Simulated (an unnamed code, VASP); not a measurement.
# RhPbCl3 in VASP and in the unnamed code

```
CELL_PARAMETERS angstrom
5.56863 0.00000 0.00000
0.00000 5.56863 0.00000
0.00000 0.00000 5.56863
ATOMIC_POSITIONS crystal
Rh 0.00000 0.00000 0.00000
Pb 0.50000 0.50000 0.50000
Cl 0.00000 0.50000 0.50000
Cl 0.50000 0.00000 0.50000
Cl 0.50000 0.50000 0.00000
```

Alike in both runs: functional PBE; k mesh 4 × 4 × 4; occupations gaussian, width 0.1 eV; collinear spin.

The unnamed code relaxed the structure, and its values are those at the end. VASP's run is a single point on that final structure, the one shown.

|  | VASP | unnamed code |
| --- | --- | --- |
| version | VASP 6.6.1 | unnamed code |
| potentials or method | VASP PAW PBE potentials, release 64 (Rh_pv, Pb_d, Cl) | scalar-relativistic, plane waves, PAW |
| plane-wave cutoff (eV) | 520 | 420 |
| valence electrons in the cell | 50 | 52 |

```tsv
	VASP	unnamed code	unnamed code less VASP
gap on the k mesh at the Fermi level (eV)	none	none	-
pressure (GPa)	0.1	0.1	+0.06
net moment per atom (μB)	0.37	0.37	0.000
size of the moment on the site where the two differ most (μB)	1.67	1.78	+0.110
```

Site moments also hang on the region over which each program counts them. A gap of «none» marks a metal or a gap that the smearing closes. VASP's potentials hold 50 valence electrons a cell and the unnamed code's 52, so a difference there can come from the potentials and not from the codes.

Neither program's run includes spin-orbit coupling.

How long it took:

- unnamed code: 50 s of wall time on 1 thread of an Arm Neoverse V2, started by `dft run input.yaml --threads 1 --pin off --max-ram 2560MiB --backend cpu --events-out ev --progress --plain --runs-dir out`.

Each time is that of a single run on a host shared with other jobs, which can slow it. The unnamed code's time covers its whole relaxation, of 8 steps. The unnamed code was a development build.
